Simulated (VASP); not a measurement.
Here is a VASP 6.6.1 calculation.

File INCAR:

```
SYSTEM = HoSiI4
PREC = Accurate
ENCUT = 500
EDIFF = 1E-6
ISMEAR = 0
SIGMA = 0.2
LREAL = .False.
LASPH = .True.
NELM = 200
ALGO = Normal
ISIF = 2
LWAVE = .False.
LCHARG = .True.
GGA = PE
LELF = .True.
LVHAR = .True.
NBANDS = 30
GGA_COMPAT = .False.
LMAXMIX = 6
```

The input KPOINTS:

```
regular mesh
0
Gamma
  3 3 3
  0 0 0
```

The input POSCAR:

```
HoSiI4
1.0
    5.3094992052      0.0000000000      0.0000000000
    0.0000000000      5.3094992052      0.0000000000
    0.0000000000      0.0000000000      7.5518244806
Ho Si I
1 1 4
Direct
    0.5000000000      0.5000000000      0.5000000000
    0.0000000000      0.0000000000      0.0000000000
    0.5000000000      0.0000000000      0.7450401292
    0.0000000000      0.5000000000      0.2549598708
    0.5000000000      0.0000000000      0.2549598708
    0.0000000000      0.5000000000      0.7450401292
```

Potentials or basis: VASP PAW PBE potentials, release 64 (Ho_3, Si, I), 4f in core.

Launch:

```sh
$ cat potpaw_PBE.64/Ho_3/POTCAR potpaw_PBE.64/Si/POTCAR potpaw_PBE.64/I/POTCAR > POTCAR
$ mpirun -np 1 vasp_std > vasp.out
```

Predict the pressure.

-0.1 GPa.

What does it give for the largest force?

0.023 eV/Å.

Stress tensor (GPa, compression positive):
```
-0.16  0.00  0.00
 0.00 -0.16  0.00
 0.00  0.00  0.11
```

Caveat: the k points lie up to 0.39 Å⁻¹ apart, too coarse for converged energies and pressures of a metal; spin-orbit coupling is left out, which moves the levels of the heavy elements; the 4f electrons are frozen in the core, so they carry no moment and show no levels; an odd number of electrons without spin polarisation forces a metal; a magnetic or distorted state may lie lower; the run has no spin polarisation. Spin polarisation is off, so any magnetic state and its effect on volume and gap are missing.

Time and hardware: the PBE single point behind this (6 atoms in its input) took 28 s of wall time on one MPI rank of Intel Xeon 6975P-C (Granite Rapids). The host was shared, so the time is rough.
